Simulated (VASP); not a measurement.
AlIn2Sb2As, 6 atoms in the cell. Symmetry: P-3m1, No. 164, trigonal system. The conventional cell has a = 4.492 Å, b = 4.492 Å, c = 7.542 Å, α = 90.00°, β = 90.00°, γ = 120.00°. Al (site symmetry -3m) has 6 Sb at 3.29 Å and 6 In at 3.64 Å and 2 As at 3.77 Å within 4.3 Å. In (site symmetry 3m) has 4 Sb at 2.65 to 2.95 Å and 3 As at 2.86 Å and 3 In at 3.55 Å and 3 Al at 3.64 Å within 3.7 Å. Sb (site symmetry 3m) has 4 In at 2.65 to 2.95 Å and 3 As at 3.13 Å and 3 Al at 3.29 Å within 3.5 Å. As (site symmetry -3m) has 6 In at 2.86 Å and 6 Sb at 3.13 Å and 2 Al at 3.77 Å within 3.8 Å. The cell was generated, and may not be a known phase.

| Quantity | Value |
| --- | --- |
| Program | VASP 6.6.1 |
| Task | relaxation of cell and atoms |
| Functional | PBE |
| Potentials or basis | VASP PAW PBE potentials, release 64 (Al, In_d, Sb, As) |
| Cutoff | 600 eV |
| k mesh | 6 × 6 × 2 |
| Occupations | gaussian, width 0.1 eV |
| Spin | no spin polarisation |
| Dipole correction | no |
| Further INCAR settings | ALGO = Normal; EDIFF = 1e-06; IBRION = 2; EDIFFG = -0.04; NSW = 90; ISIF = 3 |

Potentials or basis: VASP PAW PBE potentials, release 64 (Al, In_d, Sb, As).

Launch:

```sh
$ cat potpaw_PBE.64/Al/POTCAR potpaw_PBE.64/In_d/POTCAR potpaw_PBE.64/Sb/POTCAR potpaw_PBE.64/As/POTCAR > POTCAR
$ mpirun -np 1 vasp_std > vasp.out
```

Hardware: 1 thread of Intel(R) Xeon(R) 6975P-C (Granite Rapids), on a shared host.

Estimate the wall time of this run.

It took 21 min on 1 thread of Intel(R) Xeon(R) 6975P-C (Granite Rapids) (shared host), peak memory 0.32 GiB. Counts: scf iterations 459, k points 14, ion steps 59.
